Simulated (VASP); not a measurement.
# Mn3Sn: single point with PBEsol

Mn3Sn:

```
Mn Sn
1.0
     5.67000    0.00000    0.00000
    -2.83500    4.91036    0.00000
     0.00000    0.00000    4.53000
Mn Sn
6 2
Direct
  0.83300 0.66600 0.25000
  0.16700 0.83300 0.75000
  0.33400 0.16700 0.25000
  0.16700 0.33400 0.75000
  0.83300 0.16700 0.25000
  0.66600 0.83300 0.75000
  0.33333 0.66667 0.25000
  0.66667 0.33333 0.75000
```

```yaml
Program: VASP 6.6.1
Task: single point
Functional: PBEsol
Potentials_or_basis: VASP PAW PBE potentials, release 64 (Mn_pv, Sn_d)
Cutoff: 520 eV
k_mesh: 6 × 6 × 8
Occupations: gaussian, width 0.1 eV
Spin: collinear spin, ferromagnetic start
Starting_moments: "[1.76, 1.76, 1.76, 1.76, 1.76, 1.76, 0.0, 0.0] μB"
Dipole_correction: no
Further_INCAR_settings: ALGO = Normal; EDIFF = 1e-07; NBANDS = 67
```

* Pressure: -8.8 GPa
* Largest force: 0.409 eV/Å
* Net moment: 18.94 μB per cell
* Site moments: Mn +3.12; Sn -0.18 μB
* Valence electrons inside the program's atomic spheres: Mn 11.58; Sn 12.48

Forces in eV/Å, atoms in the order of the input:
```
Mn   0.000  0.409  0.000
Mn  -0.354  0.205  0.000
Mn  -0.354 -0.205  0.000
Mn   0.000 -0.409  0.000
Mn   0.354 -0.205  0.000
Mn   0.354  0.205  0.000
Sn   0.000  0.000  0.000
Sn   0.000  0.000  0.000
```

Stress tensor (GPa, compression positive):
```
-9.50  0.00  0.00
 0.00 -9.50  0.00
 0.00  0.00 -7.35
```

Levels at points of the mesh, in eV from the Fermi level:
Spin up:
```
           k point  band 59  band 60  band 61  band 62  band 63  band 64  band 65  band 66
(0.00, 0.00, 0.00)    -0.46    -0.46    -0.33    -0.33     0.17     0.17     0.93     0.93
(0.50, 0.00, 0.00)    -1.01    -0.56    -0.47     0.18     1.37     1.56     1.78     1.91
(0.00, 0.00, 0.50)    -0.64    -0.64    -0.38    -0.38    -0.29    -0.29    -0.29    -0.29
(0.50, 0.00, 0.50)    -0.79    -0.79    -0.57    -0.57    -0.04    -0.04     0.46     0.46
```
Spin down:
```tsv
k point	band 41	band 42	band 43	band 44	band 45	band 46	band 47	band 48
(0.00, 0.00, 0.00)	-0.90	-0.71	-0.71	-0.60	0.46	0.46	0.49	0.53
(0.50, 0.00, 0.00)	-0.57	-0.49	-0.46	0.33	0.39	0.40	0.46	0.66
(0.00, 0.00, 0.50)	-1.14	-1.14	-0.22	-0.22	0.02	0.02	0.02	0.02
(0.50, 0.00, 0.50)	-0.31	-0.31	-0.15	-0.15	0.05	0.05	0.45	0.45
```

Wall time 4.8 min on 4 MPI ranks on Intel(R) Xeon(R) Platinum 8259CL CPU @ 2.50GHz (Skylake/Cascade Lake) (shared host), peak memory 0.56 GiB a rank.

Caveat: the cell stands under tension; the PAW data sets were made with another functional, which shifts forces and pressure a little; spin-orbit coupling is left out, which moves the levels of the heavy elements.
